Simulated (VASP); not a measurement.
# Zn4S3O (P-4m2) in VASP: relaxation of cell and atoms with PBE

Aim: the relaxation of cell and atoms of Zn4S3O with PBE.

Program: VASP 6.6.1. These are calculated values, not measurements. Logs are shortened: lines on timing, memory, paths and dates and some standing lists are left out, and cuts for length are marked.

## (1) The cell of the first run

It takes space group P-4m2 (No. 115, tetragonal). The conventional cell has a = 3.659 Å, b = 3.659 Å, c = 10.348 Å, α = 90.00°, β = 90.00°, γ = 90.00°. Within 3.0 Å of Zn (site symmetry 2mm) lie 2 O at 2.24 Å and 2 S at 2.24 Å. Within 3.0 Å of Zn (site symmetry 2mm) lie 4 S at 2.24 Å. S (site symmetry 2mm) has 4 Zn at 2.24 Å within 3.0 Å. S (site symmetry -4m2) has 4 Zn at 2.24 Å within 3.0 Å. O (site symmetry -4m2) has 4 Zn at 2.24 Å within 3.0 Å.

## (2) Relaxation of cell and atoms, PBE

File INCAR:

```
ALGO     = Normal         # electronic algorithm
EDIFF    = 1E-7           # SCF threshold, eV
EDIFFG   = -0.04          # ionic threshold
ENCUT    = 600            # plane-wave cutoff, eV
GGA      = PE             # functional
GGA_COMPAT= F            
IBRION   = 2              # ionic algorithm
ISIF     = 3              # what is computed and relaxed
ISMEAR   = 0              # smearing method
LASPH    = T              # aspherical terms in the spheres
LCHARG   = F              # write CHGCAR
LREAL    = F              # projectors in reciprocal space
LWAVE    = F              # write WAVECAR
NELM     = 120            # most SCF steps
NELMIN   = 4            
NSW      = 90             # ionic steps
PREC     = Accurate       # precision mode
SIGMA    = 0.1            # smearing width, eV
```

File KPOINTS:

```
k-points
0
Gamma
  6 6 2
```

File POSCAR:

```
Zn4S3O
1.0
    3.6586814900      0.0000000000      0.0000000000
    0.0000000000      3.6586814900      0.0000000000
    0.0000000000      0.0000000000     10.3483139500
Zn S O
4 3 1
Direct
    0.5000000000      0.0000000000      0.6250000000
    0.0000000000      0.5000000000      0.8750000000
    0.5000000000      0.0000000000      0.1250000000
    0.0000000000      0.5000000000      0.3750000000
    0.0000000000      0.0000000000      0.7500000000
    0.5000000000      0.5000000000      0.0000000000
    0.0000000000      0.0000000000      0.2500000000
    0.5000000000      0.5000000000      0.5000000000
```

Potentials or basis: VASP PAW PBE potentials, release 64 (Zn, S, O).

Launch:

```sh
$ cat potpaw_PBE.64/Zn/POTCAR potpaw_PBE.64/S/POTCAR potpaw_PBE.64/O/POTCAR > POTCAR
$ mpirun -np 1 vasp_std > vasp.out
```

OUTCAR:

```text
EDIFF = 1E-7
   EDIFFG = -0.04
   ENCUT = 600
   GGA = PE
   IBRION = 2
   ISIF = 3
   ISMEAR = 0
   LASPH = T
   LREAL = F
   NELM = 120
   NELMIN = 4
   NSW = 90
   PREC = Accurate

 ion  position               nearest neighbor table
   1  0.500  0.000  0.625-   5 2.24   8 2.24   8 2.24   5 2.24
   2  0.000  0.500  0.875-   5 2.24   6 2.24   5 2.24   6 2.24
   3  0.500  0.000  0.125-   6 2.24   7 2.24   6 2.24   7 2.24
   4  0.000  0.500  0.375-   7 2.24   8 2.24   7 2.24   8 2.24
   5  0.000  0.000  0.750-   1 2.24   2 2.24   2 2.24   1 2.24
   6  0.500  0.500  0.000-   2 2.24   3 2.24   3 2.24   2 2.24
   7  0.000  0.000  0.250-   3 2.24   4 2.24   4 2.24   3 2.24
   8  0.500  0.500  0.500-   1 2.24   4 2.24   1 2.24   4 2.24

  LATTYP: Found a simple tetragonal cell.
 ALAT       =     3.6586814900
 C/A-ratio  =     2.8284271201

  Lattice vectors:

 A1 = (   3.6586814900,   0.0000000000,   0.0000000000)
 A2 = (   0.0000000000,   3.6586814900,   0.0000000000)
 A3 = (   0.0000000000,   0.0000000000,  10.3483139500)

Analysis of symmetry for initial positions (statically):
=====================================================================
 Subroutine PRICEL returns:
 Original cell was already a primitive cell.

 Routine SETGRP: Setting up the symmetry group for a
 simple tetragonal supercell.

 Subroutine GETGRP returns: Found  8 space group operations
 (whereof  8 operations were pure point group operations)
 out of a pool of 16 trial point group operations.

The static configuration has the point symmetry D_2d.

Analysis of symmetry for dynamics (positions and initial velocities):
=====================================================================
 Subroutine PRICEL returns:
 Original cell was already a primitive cell.

 Routine SETGRP: Setting up the symmetry group for a
 simple tetragonal supercell.

 Subroutine GETGRP returns: Found  8 space group operations
 (whereof  8 operations were pure point group operations)
 out of a pool of 16 trial point group operations.

The dynamic configuration has the point symmetry D_2d.

 Subroutine INISYM returns: Found  8 space group operations
 (whereof  8 operations are pure point group operations),
 and found     1 'primitive' translations

----------------------------------------------------------------------------------------

                                     Primitive cell

  volume of cell :     138.5220

  direct lattice vectors                    reciprocal lattice vectors
     3.658681490  0.000000000  0.000000000     0.273322508  0.000000000  0.000000000
     0.000000000  3.658681490  0.000000000     0.000000000  0.273322508  0.000000000
     0.000000000  0.000000000 10.348313950     0.000000000  0.000000000  0.096634100

  length of vectors
     3.658681490  3.658681490 10.348313950     0.273322508  0.273322508  0.096634100

  position of ions in fractional coordinates (direct lattice)
     0.500000000  0.000000000  0.625000000
     0.000000000  0.500000000  0.875000000
     0.500000000  0.000000000  0.125000000
     0.000000000  0.500000000  0.375000000
     0.000000000  0.000000000  0.750000000
     0.500000000  0.500000000  0.000000000
     0.000000000  0.000000000  0.250000000
     0.500000000  0.500000000  0.500000000

  ion indices of the primitive-cell ions
   primitive index   ion index
                 1           1
                 2           2
                 3           3
                 4           4
                 5           5
                 6           6
                 7           7
                 8           8

----------------------------------------------------------------------------------------

 KPOINTS: k-points

Automatic generation of k-mesh.
 Grid dimensions read from file:
 generate k-points for:    6    6    2

 Generating k-lattice:

  Cartesian coordinates                     Fractional coordinates (reciprocal lattice)
     0.045553751  0.000000000  0.000000000     0.166666667  0.000000000  0.000000000
     0.000000000  0.045553751  0.000000000     0.000000000  0.166666667  0.000000000
     0.000000000  0.000000000  0.048317050     0.000000000  0.000000000  0.500000000

  Length of vectors
     0.045553751  0.045553751  0.048317050

  Shift w.r.t. Gamma in fractional coordinates (k-lattice)
     0.000000000  0.000000000  0.000000000

 Subroutine IBZKPT returns following result:
 ===========================================

 Found     20 irreducible k-points:

 Following reciprocal coordinates:
            Coordinates               Weight
  0.000000  0.000000  0.000000      1.000000
  0.166667  0.000000  0.000000      4.000000
  0.333333  0.000000  0.000000      4.000000
  0.500000  0.000000  0.000000      2.000000
  0.166667  0.166667  0.000000      4.000000
  0.333333  0.166667  0.000000      8.000000
[... 12 lines left out ...]
  0.500000  0.333333  0.500000      4.000000
  0.500000  0.500000  0.500000      1.000000
   k-points           NKPTS =     20   k-points in BZ     NKDIM =     20   number of bands    NBANDS=     43
   number of dos      NEDOS =    301   number of ions     NIONS =      8
   total plane-waves  NPLWV =  75600
   dimension x,y,z NGX =    30 NGY =   30 NGZ =   84
   dimension x,y,z NGXF=    60 NGYF=   60 NGZF=  168
   ions per type =               4   3   1
   NGX,Y,Z   is equivalent  to a cutoff of  13.63, 13.63, 13.49 a.u.
   NGXF,Y,Z  is equivalent  to a cutoff of  27.26, 27.26, 26.99 a.u.
 SYSTEM =  unknown system
   PREC   = accura    normal or accurate (medium, high low for compatibility)
   ISTART =      0    job   : 0-new  1-cont  2-samecut
   ICHARG =      2    charge: 1-file 2-atom 10-const
   ISPIN  =      1    spin polarized calculation?
   LNONCOLLINEAR =      F non collinear calculations
   LSORBIT =      F    spin-orbit coupling
   LASPH  =      T    aspherical Exc in radial PAW
   ENCUT  =  600.0 eV  44.10 Ry    6.64 a.u.   7.31  7.31 20.67*2*pi/ulx,y,z
   NELM   =    120;   NELMIN=  4; NELMDL= -5     # of ELM steps
   EDIFF  = 0.1E-06   stopping-criterion for ELM
   LREAL  =      F    real-space projection
   EDIFFG = -.4E-01   stopping-criterion for IOM
   NSW    =     90    number of steps for IOM
   IBRION =      2    ionic relax: 0-MD 1-quasi-New 2-CG
   NFREE  =      1    steps in history (QN), initial steepest desc. (CG)
   ISIF   =      3    stress and relaxation
   ISYM   =      2    0-nonsym 1-usesym 2-fastsym
   POTIM  = 0.5000    time-step for ionic-motion
   TEBEG  =    0.0;   TEEND  =   0.0 temperature during run
   PSTRESS=    0.0 pullay stress
   NELECT =      72.0000    total number of electrons
   NUPDOWN=      -1.0000    fix difference up-down
   EMIN   =  10.00;   EMAX   =-10.00  energy-range for DOS
   EFERMI =   0.00;   METHOD = LEGACY
   ISMEAR =     0;   SIGMA  =   0.10  broadening in eV -4-tet -1-fermi 0-gaus
   EFERMI_NEDOS =   21; number of points for ismear=-14 and -15
   IALGO  =     38    algorithm
   IMIX   =      4    mixing-type and parameters
     AMIX     =   0.40;   BMIX     =  1.00
     AMIX_MAG =   1.60;   BMIX_MAG =  1.00
  volume/ion in A,a.u.               =      17.32       116.85
  Fermi-wavevector in a.u.,A,eV,Ry     =   1.316273  2.487396 23.573118  1.732575
  Thomas-Fermi vector in A             =   2.446397
   LORBIT       =      0    0 simple, 1 ext, 2 COOP (PROOUT), +10 PAW based schemes
   GGA     = PE    functional components
   LHFCALC =     F    Hartree Fock is set to
   AEXX    =    0.0000 exact exchange contribution
   IVDW    =     0    specifies the selected vdW correction
   LEPSILON=     F    determine dielectric tensor
   LRPA    =     F    only Hartree local field effects (RPA)
 conjugate gradient relaxation of ions
 non-spin polarized calculation
 Gauss-broadening in eV      SIGMA  =   0.10
  energy-cutoff  :      600.00
  volume of cell :      138.52
 maximum number of plane-waves:      4658
 NGX is ok and might be reduce to    30

--------------------------------------- Ionic step        1  -------------------------------------------

 number of electron      71.9999967 magnetization

 Free energy of the ion-electron system (eV)
  ---------------------------------------------------
  ext. energy  EPLUGINS =         0.00000000
  ---------------------------------------------------
  free energy    TOTEN  =       -28.07382797 eV

  energy without entropy =      -28.07382797  energy(sigma->0) =      -28.07382797

------------------------ aborting loop because EDIFF is reached ----------------------------------------

  FORCE on cell =-STRESS in cart. coord.  units (eV):
  Direction    XX          YY          ZZ          XY          YZ          ZX
  --------------------------------------------------------------------------------------
  -------------------------------------------------------------------------------------
  Total        5.1571552      5.1571552      4.4048522      0.0000000      0.0000000      0.0000000
  in kB       59.6488374     59.6488374     50.9475290      0.0000000      0.0000000      0.0000000
  external PRESSURE =      56.7484013 kB  Pullay stress =       0.0000000 kB
[... 107 lines left out ...]
  FREE ENERGIE OF THE ION-ELECTRON SYSTEM (eV)
  ---------------------------------------------------
  free  energy   TOTEN  =       -28.5308351889 eV

  energy  without entropy=      -28.5308351888  energy(sigma->0) =      -28.53083519

[... ionic steps 4 to 8 ...]

--------------------------------------- Ionic step        9  -------------------------------------------

 number of electron      72.0000023 magnetization

------------------------ aborting loop because EDIFF is reached ----------------------------------------

  FORCE on cell =-STRESS in cart. coord.  units (eV):
  Direction    XX          YY          ZZ          XY          YZ          ZX
  --------------------------------------------------------------------------------------
  -------------------------------------------------------------------------------------
  Total        0.6760014      0.6760014      0.3487141      0.0000000      0.0000000      0.0000000
  in kB        7.6134201      7.6134201      3.9273689      0.0000000      0.0000000      0.0000000
  external PRESSURE =       6.3847364 kB  Pullay stress =       0.0000000 kB
[... 69 lines left out ...]
  energy  without entropy=      -28.9959281763  energy(sigma->0) =      -28.99592818

--------------------------------------- Ionic step       11  -------------------------------------------

 number of electron      72.0000044 magnetization

 Free energy of the ion-electron system (eV)
  ---------------------------------------------------
  ext. energy  EPLUGINS =         0.00000000
  ---------------------------------------------------
  free energy    TOTEN  =       -28.99747646 eV

  energy without entropy =      -28.99747646  energy(sigma->0) =      -28.99747646

 E-fermi :   2.3218     XC(G=0):  -9.8295

 val. band max:        1.8839043645   @ k =   0.0000   0.0000   0.0000
 cond. band min:       3.2076667553   @ k =   0.0000   0.0000   0.0000
 fundamental gap:      1.3237623907
 Fermi energy:         2.3218024963

 k-point     1 :       0.0000    0.0000    0.0000
  band No.  band energies     occupation
      1     -15.2692      2.00000
      2     -11.0505      2.00000
      3     -10.6666      2.00000
      4     -10.2298      2.00000
      5      -4.5004      2.00000
      6      -4.4495      2.00000
[... 944 lines left out ...]
  FREE ENERGIE OF THE ION-ELECTRON SYSTEM (eV)
  ---------------------------------------------------
  free  energy   TOTEN  =       -28.9974764595 eV

  energy  without entropy=      -28.9974764595  energy(sigma->0) =      -28.99747646

 reached required accuracy - stopping structural energy minimisation
```

Run time: 14 min. Hardware: 1 thread of Oxide Virtual Turin-like, shared host; peak memory 0.31 GiB.

Results:

* Free energy: -28.9975 eV
* Relaxed volume: 17.95 Å³/atom
* Relaxed cell: a = 3.732 Å, b = 3.732 Å, c = 10.306 Å, α = 90.00°, β = 90.00°, γ = 90.00°
* Space group after relaxing (to 0.1 Å): P-4m2 (No. 115)
* Energy gained by relaxing: 115.5 meV/atom
* Ionic steps: 11
* Pressure after relaxing: -0.1 GPa
* Largest force after relaxing: 0.037 eV/Å
* Band gap on the k mesh: 1.32 eV

Forces in eV/Å, atoms in the order of the input:
```
Zn   0.000  0.000  0.017
Zn   0.000  0.000  0.037
Zn   0.000  0.000 -0.037
Zn   0.000  0.000 -0.017
S    0.000  0.000 -0.002
S    0.000  0.000  0.000
S    0.000  0.000  0.002
O    0.000  0.000  0.000
```

Stress tensor (GPa, compression positive):
```
-0.02  0.00  0.00
 0.00 -0.02  0.00
 0.00  0.00 -0.21
```

The path:
```tsv
step	energy change (eV)	largest force (eV/Å)	pressure (GPa)	volume (Å³)
1	0.0000	2.1952	5.67	138.52
2	-0.4564	0.9662	-2.47	151.18
3	-0.4570	0.9314	-2.69	151.63
4	-0.6592	0.6303	-1.56	148.14
5	-0.8009	0.6392	1.58	141.22
6	-0.8048	0.6410	1.04	142.22
7	-0.8879	0.3636	0.00	143.62
8	-0.9110	0.2564	-0.81	144.92
9	-0.9205	0.0612	0.64	142.26
10	-0.9221	0.0626	0.25	142.97
11	-0.9236	0.0366	-0.08	143.56
```

Final structure:
```cif
data_structure
_symmetry_space_group_name_H-M 'P 1'
_symmetry_Int_Tables_number 1
_cell_length_a 3.7323
_cell_length_b 3.7323
_cell_length_c 10.3059
_cell_angle_alpha 90.000
_cell_angle_beta 90.000
_cell_angle_gamma 90.000
_cell_volume 143.56
loop_
_atom_site_label
_atom_site_type_symbol
_atom_site_fract_x
_atom_site_fract_y
_atom_site_fract_z
_atom_site_occupancy
Zn1 Zn 0.50000 0.00000 0.59109 1
Zn2 Zn 0.00000 0.50000 0.86250 1
Zn3 Zn 0.50000 0.00000 0.13750 1
Zn4 Zn 0.00000 0.50000 0.40891 1
S1 S 0.00000 0.00000 0.72657 1
S2 S 0.50000 0.50000 0.00000 1
S3 S 0.00000 0.00000 0.27343 1
O1 O 0.50000 0.50000 0.50000 1
```
